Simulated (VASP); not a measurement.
# Mn: single point with BLYP

The system is Mn.

```
Mn
1.0
     3.83902    0.00000    0.00000
    -1.91951    3.32469    0.00000
     0.00000    0.00000    2.42068
Mn
3
Cartesian
  3.8390 0.0000 0.0000
  0.0000 2.2165 1.2103
  1.9195 1.1082 1.2103
```

This isn't the form of Mn at room conditions, which is a 58-atom cubic cell.

```json
{
 "Program": "VASP 6.6.1",
 "Task": "single point",
 "Functional": "BLYP",
 "Potentials or basis": "VASP PAW PBE potentials, release 64 (Mn_pv)",
 "Cutoff": "520 eV",
 "k mesh": "10 × 10 × 14",
 "Occupations": "fermi-dirac, width 0.1 eV",
 "Spin": "no spin polarisation"
}
```

```json
{"Pressure": "24.9 GPa", "Band gap on the k mesh": "zero (an odd number of electrons rules out a gap without spin polarisation)"}
```

Stress tensor (GPa, compression positive):
```
25.72  0.00  0.00
 0.00 25.72  0.00
 0.00  0.00 23.37
```

Levels at points of the mesh, in eV from the Fermi level:
```
           k point  band 17  band 18  band 19  band 20  band 21  band 22
(0.00, 0.00, 0.00)    -1.19    -0.61    -0.61    -0.15    -0.15    -0.04
(0.50, 0.00, 0.00)    -1.17    -1.08     0.02     0.10     1.27     1.46
(0.00, 0.00, 0.50)    -0.77    -0.64    -0.64     1.45     1.45     1.87
(0.50, 0.00, 0.50)    -0.75    -0.68     0.12     0.41     1.20     1.63
```

Run time: 46 s on 1 thread of Intel(R) Xeon(R) 6975P-C (Granite Rapids), with other jobs on the host, peak memory 0.19 GiB.

Caveat: the cell stands under pressure; the PAW data sets were made with another functional, which shifts forces and pressure a little; the run has no spin polarisation. Spin polarisation is off, so any magnetic state and its effect on volume and gap are missing.
